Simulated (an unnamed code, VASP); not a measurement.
## N in VASP and in the unnamed code

```
N
1.0
    12.00000    0.00000    0.00000
     0.00000   12.30000    0.00000
     0.00000    0.00000   12.60000
N
2
Cartesian
  6.0000 6.1500 5.7469
  6.0000 6.1500 6.8531
```

Alike in both runs: functional RPBE; k mesh 1 × 1 × 1; occupations fermi-dirac, width 0.01 eV; no spin polarisation.

The unnamed code relaxed the structure, and its values are those at the end. VASP's run is a single point on that final structure, the one shown.

|  | VASP | unnamed code |
| --- | --- | --- |
| version | VASP 6.6.1 | unnamed code |
| potentials or method | VASP PAW PBE potentials, release 64 (N_h) | plane waves (420 eV) with PAW, scalar-relativistic |
| plane-wave cutoff (eV) | 1000 | 420 |
| valence electrons in the cell | 10 | 10 |

```csv
,VASP,unnamed code,unnamed code less VASP
rms of the force components (eV/Å),0.020,0.002,-0.0182
```

VASP's potentials were made for PBE, not for RPBE. The functional is the same, so the differences come from potentials, cutoffs and numerics.
